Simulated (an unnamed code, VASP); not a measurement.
BN in VASP and in the unnamed code

```
B N
1.0
     0.00000    1.80442    1.80442
     1.80442    0.00000    1.80442
     1.80442    1.80442    0.00000
B N
1 1
Direct
  0.00000 0.00000 0.00000
  0.25000 0.25000 0.25000
```

Change from the starting cell: strained cell.

Alike in both runs: functional LDA; k mesh 12 × 12 × 12; occupations gaussian, width 0.02 eV; no spin polarisation.

The unnamed code relaxed the structure, and its values are those at the end. VASP's run is a single point on that final structure, the one shown.

|  | VASP | unnamed code |
| --- | --- | --- |
| version | VASP 6.6.1 | unnamed code |
| potentials or method | VASP PAW LDA potentials, release 64 (B, N), cutoff 520 eV | scalar-relativistic, plane waves, PAW |
| valence electrons in the cell | 8 | 8 |

|  | VASP | unnamed code | unnamed code less VASP |
| --- | --- | --- | --- |
| gap on the k mesh at the Fermi level (eV) | 4.35 | 4.36 | +0.013 |
| least direct gap on the mesh (eV) | 8.71 | 8.72 | +0.008 |
| pressure (GPa) | -8.2 | -9.3 | -1.10 |

LDA's correlation is that of Perdew and Zunger in VASP and of Perdew and Wang (1992) in the unnamed code. The unnamed code's warnings: stress scf threshold loose.

How long it took:

|  | VASP | unnamed code |
| --- | --- | --- |
| wall time | not given | 0.44 s |
| run on | 1 core | 2 threads |
| processor | Intel Xeon Platinum 8375C (Ice Lake) | Intel Xeon 6975P-C (Granite Rapids) |
| launch command | `mpirun -np 1 vasp_std > vasp.out` | `dft run input.yaml --threads 2 --pin off --max-ram 6144MiB --backend cpu --events-out ev --progress --plain --runs-dir out` |

Each run was timed once on a host shared with other jobs, which can slow it. The unnamed code's time covers its whole relaxation. The unnamed code was a development build.
